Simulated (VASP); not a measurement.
Write the native input for VASP 6.6.1 that does the following.

```yaml
Task: single point
Functional: LDA
Potentials_or_basis: VASP PAW LDA potentials, release 64 (Zr_sv, Mn_pv)
Cutoff: 500 eV
k_mesh: 5 × 5 × 3
Occupations: fermi-dirac, width 0.1 eV
Spin: no spin polarisation
Dipole_correction: no
Further_INCAR_settings: ALGO = Normal; EDIFF = 1e-06; NBANDS = 59
```

The structure of Zr3Mn lies in POSCAR:

```
Zr3Mn
1.0
    4.3732200000      0.0000000000      0.0000000000
    0.0000000000      4.3732200000      0.0000000000
    0.0000000000      0.0000000000      8.7464400000
Zr Mn
6 2
Direct
    0.0000000000      0.5000000000      0.2500000000
    0.5000000000      0.0000000000      0.2500000000
    0.5000000000      0.5000000000      0.0000000000
    0.0000000000      0.5000000000      0.7500000000
    0.5000000000      0.0000000000      0.7500000000
    0.5000000000      0.5000000000      0.5000000000
    0.0000000000      0.0000000000      0.0000000000
    0.0000000000      0.0000000000      0.5000000000
```

One way to write it, as run:

INCAR

```
PREC     = Accurate       # precision mode
ENCUT    = 500            # plane-wave cutoff, eV
EDIFF    = 1E-6           # SCF threshold, eV
ISMEAR   = -1             # smearing method
SIGMA    = 0.1            # smearing width, eV
LREAL    = F              # projectors in reciprocal space
LASPH    = T              # aspherical terms in the spheres
NELM     = 120            # most SCF steps
ALGO     = Normal         # electronic algorithm
ISIF     = 2              # what is computed and relaxed
LWAVE    = F              # write WAVECAR
LCHARG   = F              # write CHGCAR
GGA      = CA             # functional
NBANDS   = 59             # bands
GGA_COMPAT= F
```

KPOINTS

```
regular mesh
0
Gamma
  5 5 3
```

Potentials or basis: VASP PAW LDA potentials, release 64 (Zr_sv, Mn_pv).

Launch:

```bash
$ cat potpaw_LDA.64/Zr_sv/POTCAR potpaw_LDA.64/Mn_pv/POTCAR > POTCAR
$ mpirun -np 1 vasp_std > vasp.out
```

It gave:

- Pressure: -12.3 GPa
- Band gap on the k mesh: zero (bands 49 and 50 overlap by 0.44 eV)

Caveat: the cell stands under tension; the run has no spin polarisation.

Run time: 2.4 min on 1 thread of Intel Xeon 8481C, with other jobs on the host, peak memory 0.25 GiB.
